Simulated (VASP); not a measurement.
# Ge in VASP: single point with revPBE+D3(BJ)

Aim: the single point of Ge with revPBE+D3(BJ).

All numbers are computed with VASP 6.6.1; they aren't measurements. Logs are shortened: lines on timing, memory, paths and dates and some standing lists are left out, and cuts for length are marked.

### 1 The cell of the first run

The cell holds a slab with vacuum, 2 atoms: a = 4.042 Å, b = 4.042 Å, c = 20.530 Å, α = 90.00°, β = 90.00°, γ = 120.00°.

### 2 Single point, revPBE+D3(BJ)

Input file INCAR:

```
SYSTEM = Ge
PREC = Accurate ; ENCUT = 410
EDIFF = 1E-6 ; ISMEAR = 0
SIGMA = 0.04 ; LREAL = .False.
LASPH = .True. ; NELM = 120
ALGO = Normal ; ISIF = 2
LWAVE = .False. ; LCHARG = .False.
LDIPOL = .True. ; IDIPOL = 3
DIPOL = 0.5 0.5 0.387 ; GGA = RE
IVDW = 12 ; NBANDS = 21
GGA_COMPAT = .False. ; NELMDL = -8
```

Input file KPOINTS:

```
Automatic mesh
0
Gamma
  12 12 1
  0 0 0
```

Input file POSCAR:

```
Ge
1.0
    4.0421496963      0.0000000000      0.0000000000
   -2.0210748482      3.5006043229      0.0000000000
    0.0000000000      0.0000000000     20.5300000000
Ge
2
Direct
    0.3333333333      0.6666666667      0.3687028894
    0.6666666667      0.3333333333      0.4046445620
```

Potentials or basis: VASP PAW PBE potentials, release 64 (Ge_d).

Started as:

```sh
$ cat potpaw_PBE.64/Ge_d/POTCAR > POTCAR
$ mpirun -np 1 vasp_std > vasp.out
```

OUTCAR:

```text
SYSTEM = Ge
   PREC = Accurate
   ENCUT = 410
   EDIFF = 1E-6
   ISMEAR = 0
   LREAL = .False.
   LASPH = .True.
   NELM = 120
   ISIF = 2
   GGA = RE
   IVDW = 12
   NELMDL = -8
 IVDW          = 12

 ion  position               nearest neighbor table
   1  0.333  0.667  0.369-   2 2.45   2 2.45   2 2.45
   2  0.667  0.333  0.405-   1 2.45   1 2.45   1 2.45

  LATTYP: Found a hexagonal cell.
 ALAT       =     4.0421496963
 C/A-ratio  =     5.0789806273

  Lattice vectors:

 A1 = (   4.0421496963,   0.0000000000,   0.0000000000)
 A2 = (  -2.0210748482,   3.5006043229,   0.0000000000)
 A3 = (   0.0000000000,   0.0000000000,  20.5300000000)

Analysis of symmetry for initial positions (statically):
=====================================================================
 Subroutine PRICEL returns:
 Original cell was already a primitive cell.

 Routine SETGRP: Setting up the symmetry group for a
 hexagonal supercell.

 Subroutine GETGRP returns: Found 12 space group operations
 (whereof  6 operations were pure point group operations)
 out of a pool of 24 trial point group operations.

The static configuration has the point symmetry C_3v.
 The point group associated with its full space group is D_3d.

Analysis of symmetry for dynamics (positions and initial velocities):
=====================================================================
 Subroutine PRICEL returns:
 Original cell was already a primitive cell.

 Routine SETGRP: Setting up the symmetry group for a
 hexagonal supercell.

 Subroutine GETGRP returns: Found 12 space group operations
 (whereof  6 operations were pure point group operations)
 out of a pool of 24 trial point group operations.

The dynamic configuration has the point symmetry C_3v.
 The point group associated with its full space group is D_3d.

 Subroutine INISYM returns: Found 12 space group operations
 (whereof  6 operations are pure point group operations),
 and found     1 'primitive' translations

----------------------------------------------------------------------------------------

                                     Primitive cell

  volume of cell :     290.4988

  direct lattice vectors                    reciprocal lattice vectors
     4.042149696  0.000000000  0.000000000     0.247393114  0.142832481  0.000000000
    -2.021074848  3.500604323  0.000000000     0.000000000  0.285664962  0.000000000
     0.000000000  0.000000000 20.530000000     0.000000000  0.000000000  0.048709206

  length of vectors
     4.042149696  4.042149696 20.530000000     0.285664962  0.285664962  0.048709206

  position of ions in fractional coordinates (direct lattice)
     0.333333333  0.666666667  0.368702889
     0.666666667  0.333333333  0.404644562

  ion indices of the primitive-cell ions
   primitive index   ion index
                 1           1
                 2           2

----------------------------------------------------------------------------------------

 KPOINTS: Automatic mesh

Automatic generation of k-mesh.
 Grid dimensions read from file:
 generate k-points for:   12   12    1

 Generating k-lattice:

  Cartesian coordinates                     Fractional coordinates (reciprocal lattice)
     0.020616093  0.011902707  0.000000000     0.083333333  0.000000000  0.000000000
     0.000000000  0.023805413  0.000000000     0.000000000  0.083333333  0.000000000
     0.000000000  0.000000000  0.048709206     0.000000000  0.000000000  1.000000000

  Length of vectors
     0.023805413  0.023805413  0.048709206

  Shift w.r.t. Gamma in fractional coordinates (k-lattice)
     0.000000000  0.000000000  0.000000000

 Subroutine IBZKPT returns following result:
 ===========================================

 Found     19 irreducible k-points:

 Following reciprocal coordinates:
            Coordinates               Weight
  0.000000  0.000000  0.000000      1.000000
  0.083333 -0.000000  0.000000      6.000000
  0.166667 -0.000000  0.000000      6.000000
  0.250000  0.000000  0.000000      6.000000
  0.333333  0.000000  0.000000      6.000000
  0.416667 -0.000000  0.000000      6.000000
[... 11 lines left out ...]
  0.333333  0.250000  0.000000     12.000000
  0.333333  0.333333  0.000000      2.000000
   k-points           NKPTS =     19   k-points in BZ     NKDIM =     19   number of bands    NBANDS=     21
   number of dos      NEDOS =    301   number of ions     NIONS =      2
   total plane-waves  NPLWV = 109760
   dimension x,y,z NGX =    28 NGY =   28 NGZ =  140
   dimension x,y,z NGXF=    56 NGYF=   56 NGZF=  280
   ions per type =               2
   NGX,Y,Z   is equivalent  to a cutoff of  11.52, 11.52, 11.34 a.u.
   NGXF,Y,Z  is equivalent  to a cutoff of  23.03, 23.03, 22.67 a.u.
 SYSTEM =  Ge
   PREC   = accura    normal or accurate (medium, high low for compatibility)
   ISTART =      0    job   : 0-new  1-cont  2-samecut
   ICHARG =      2    charge: 1-file 2-atom 10-const
   ISPIN  =      1    spin polarized calculation?
   LNONCOLLINEAR =      F non collinear calculations
   LSORBIT =      F    spin-orbit coupling
   LASPH  =      T    aspherical Exc in radial PAW
   ENCUT  =  410.0 eV  30.13 Ry    5.49 a.u.   6.67  6.67 33.90*2*pi/ulx,y,z
   NELM   =    120;   NELMIN=  2; NELMDL= -8     # of ELM steps
   EDIFF  = 0.1E-05   stopping-criterion for ELM
   LREAL  =      F    real-space projection
   EDIFFG = 0.1E-04   stopping-criterion for IOM
   NSW    =      0    number of steps for IOM
   IBRION =     -1    ionic relax: 0-MD 1-quasi-New 2-CG
   NFREE  =      0    steps in history (QN), initial steepest desc. (CG)
   ISIF   =      2    stress and relaxation
   ISYM   =      2    0-nonsym 1-usesym 2-fastsym
   POTIM  = 0.5000    time-step for ionic-motion
   TEBEG  =    0.0;   TEEND  =   0.0 temperature during run
   PSTRESS=    0.0 pullay stress
   NELECT =      28.0000    total number of electrons
   NUPDOWN=      -1.0000    fix difference up-down
   EMIN   =  10.00;   EMAX   =-10.00  energy-range for DOS
   EFERMI =   0.00;   METHOD = LEGACY
   ISMEAR =     0;   SIGMA  =   0.04  broadening in eV -4-tet -1-fermi 0-gaus
   EFERMI_NEDOS =   21; number of points for ismear=-14 and -15
   IALGO  =     38    algorithm
   IMIX   =      4    mixing-type and parameters
     AMIX     =   0.40;   BMIX     =  1.00
     AMIX_MAG =   1.60;   BMIX_MAG =  1.00
  volume/ion in A,a.u.               =     145.25       980.19
  Fermi-wavevector in a.u.,A,eV,Ry     =   0.750607  1.418442  7.665674  0.563411
  Thomas-Fermi vector in A             =   1.847397
   LORBIT       =      0    0 simple, 1 ext, 2 COOP (PROOUT), +10 PAW based schemes
   GGA     = RE    functional components
   LHFCALC =     F    Hartree Fock is set to
   AEXX    =    0.0000 exact exchange contribution
   IVDW    =    12    specifies the selected vdW correction
   LEPSILON=     F    determine dielectric tensor
   LRPA    =     F    only Hartree local field effects (RPA)
 non-spin polarized calculation
 Gauss-broadening in eV      SIGMA  =   0.04
  energy-cutoff  :      410.00
  volume of cell :      290.50
 maximum number of plane-waves:      5539
 NGX is ok and might be reduce to    28

 dipolmoment           0.000000      0.000000      0.000010 electrons x Angstroem

 number of electron      28.0000018 magnetization

 dipolmoment           0.000000      0.000000     -0.000005 electrons x Angstroem

 Free energy of the ion-electron system (eV)
  ---------------------------------------------------
  ext. energy  EPLUGINS =         0.00000000
  ---------------------------------------------------
  free energy    TOTEN  =        -7.61953740 eV

  energy without entropy =       -7.61891053  energy(sigma->0) =       -7.61922397

 E-fermi :  -2.9716     XC(G=0):  -2.2318

 val. band max:       -2.9716381362   @ k =   0.3333   0.3333   0.0000
 cond. band min:      -2.9716322269   @ k =   0.3333   0.3333   0.0000
 fundamental gap:      0.0000059093
 Fermi energy:        -2.9716351815

 k-point     1 :       0.0000    0.0000    0.0000
  band No.  band energies     occupation
      1     -27.4077      2.00000
      2     -27.4077      2.00000
      3     -27.3574      2.00000
      4     -27.3574      2.00000
      5     -27.3546      2.00000
      6     -27.3085      2.00000
[... 13 lines left out ...]
     20       1.3727      0.00000
     21       2.1025      0.00000

 k-point     2 :       0.0833   -0.0000    0.0000
  band No.  band energies     occupation
      1     -27.4109      2.00000
      2     -27.4094      2.00000
      3     -27.3663      2.00000
      4     -27.3541      2.00000
      5     -27.3437      2.00000
      6     -27.3037      2.00000
[... 13 lines left out ...]
     20       1.4537      0.00000
     21       2.1538      0.00000

 k-point     3 :       0.1667   -0.0000    0.0000
  band No.  band energies     occupation
      1     -27.4173      2.00000
      2     -27.4131      2.00000
      3     -27.3758      2.00000
      4     -27.3463      2.00000
      5     -27.3319      2.00000
      6     -27.2902      2.00000
[... 13 lines left out ...]
     20       1.9851      0.00000
     21       2.3025      0.00000

 k-point     4 :       0.2500    0.0000    0.0000
  band No.  band energies     occupation
      1     -27.4220      2.00000
      2     -27.4163      2.00000
      3     -27.3852      2.00000
      4     -27.3373      2.00000
      5     -27.3235      2.00000
      6     -27.2708      2.00000
[... 13 lines left out ...]
     20       2.8483      0.00000
     21       2.9246      0.00000

 k-point     5 :       0.3333    0.0000    0.0000
  band No.  band energies     occupation
      1     -27.4230      2.00000
      2     -27.4182      2.00000
      3     -27.3946      2.00000
      4     -27.3298      2.00000
      5     -27.3190      2.00000
      6     -27.2510      2.00000
[... 13 lines left out ...]
     20       3.5173      0.00000
     21       3.6945      0.00000

 k-point     6 :       0.4167   -0.0000    0.0000
  band No.  band energies     occupation
      1     -27.4202      2.00000
      2     -27.4190      2.00000
      3     -27.4034      2.00000
      4     -27.3251      2.00000
      5     -27.3175      2.00000
      6     -27.2436      2.00000
[... 13 lines left out ...]
     20       3.7979      0.00000
     21       3.9103      0.00000

 k-point     7 :       0.5000    0.0000    0.0000
  band No.  band energies     occupation
      1     -27.4191      2.00000
      2     -27.4168      2.00000
      3     -27.4088      2.00000
      4     -27.3235      2.00000
      5     -27.3173      2.00000
      6     -27.2454      2.00000
[... 13 lines left out ...]
     20       4.0114      0.00000
     21       4.1462      0.00000
[... 171 lines left out ...]
      1     -27.4289      2.00000
      2     -27.4175      2.00000
      3     -27.4055      2.00000
      4     -27.3240      2.00000
      5     -27.2936      2.00000
      6     -27.2481      2.00000
[... 13 lines left out ...]
     20       3.8198      0.00000
     21       4.1957      0.00000

 k-point    16 :       0.4167    0.1667    0.0000
  band No.  band energies     occupation
      1     -27.4295      2.00000
      2     -27.4151      2.00000
      3     -27.4100      2.00000
      4     -27.3202      2.00000
      5     -27.2942      2.00000
      6     -27.2478      2.00000
[... 13 lines left out ...]
     20       4.3984      0.00000
     21       4.5701      0.00000

 k-point    17 :       0.2500    0.2500    0.0000
  band No.  band energies     occupation
      1     -27.4314      2.00000
      2     -27.4179      2.00000
      3     -27.4046      2.00000
      4     -27.3243      2.00000
      5     -27.2823      2.00000
      6     -27.2527      2.00000
[... 13 lines left out ...]
     20       3.5087      0.00000
     21       3.8176      0.00000

 k-point    18 :       0.3333    0.2500    0.0000
  band No.  band energies     occupation
      1     -27.4340      2.00000
      2     -27.4153      2.00000
      3     -27.4102      2.00000
      4     -27.3182      2.00000
      5     -27.2759      2.00000
      6     -27.2531      2.00000
[... 13 lines left out ...]
     20       4.1048      0.00000
     21       4.3499      0.00000

 k-point    19 :       0.3333    0.3333    0.0000
  band No.  band energies     occupation
      1     -27.4361      2.00000
      2     -27.4132      2.00000
      3     -27.4132      2.00000
      4     -27.3157      2.00000
      5     -27.2654      2.00000
      6     -27.2543      2.00000
[... 13 lines left out ...]
     20       3.9469      0.00000
     21       4.1928      0.00000

------------------------ aborting loop because EDIFF is reached ----------------------------------------

 vacuum level on the upper side and lower side of the slab       (xc-potential included)        -0.182        -0.183

 Edisp (eV)   -0.60648

 E8    (eV) :    -0.4451

  FORCE on cell =-STRESS in cart. coord.  units (eV):
  Direction    XX          YY          ZZ          XY          YZ          ZX
  --------------------------------------------------------------------------------------
  -------------------------------------------------------------------------------------
  Total      -0.46954    -0.46954    -0.24959     0.00000     0.00000    -0.00000
  in kB      -2.58965    -2.58965    -1.37657     0.00000     0.00000    -0.00000
  external pressure =       -2.19 kB  Pullay stress =        0.00 kB

 VOLUME and BASIS-vectors are now :
 -----------------------------------------------------------------------------
  energy-cutoff  :      410.00
  volume of cell :      290.50
      direct lattice vectors                 reciprocal lattice vectors
     4.042149696  0.000000000  0.000000000     0.247393114  0.142832481  0.000000000
    -2.021074848  3.500604323  0.000000000     0.000000000  0.285664962  0.000000000
     0.000000000  0.000000000 20.530000000     0.000000000  0.000000000  0.048709206

 POSITION                                       TOTAL-FORCE (eV/Angst)
 -----------------------------------------------------------------------------------
     -0.00000      2.33374      7.56947         0.000000     -0.000000      0.176815
      2.02107      1.16687      8.30735        -0.000000      0.000000     -0.176815
 -----------------------------------------------------------------------------------
    total drift:                               -0.000001     -0.000001     -0.001273

  FREE ENERGIE OF THE ION-ELECTRON SYSTEM (eV)
  ---------------------------------------------------
  free  energy   TOTEN  =        -8.2260137632 eV

  energy  without entropy=       -8.2253868859  energy(sigma->0) =       -8.22570032

 vacuum level on the upper side and lower side of the slab         1.295         1.294
```

Wall time 2.6 min (1 thread of Intel Xeon 8481C, shared host); peak memory 0.34 GiB.

Results:

- Free energy: -8.2260 eV
- Largest force: 0.177 eV/Å
- Band gap on the k mesh: zero (filled and empty bands touch)
- Dispersion energy per atom: -0.303 eV

Forces in eV/Å, atoms in the order of the input:
```
Ge   0.000  0.000  0.177
Ge   0.000  0.000 -0.177
```

Caveat: the PAW data sets were made with another functional, which shifts forces and pressure a little.
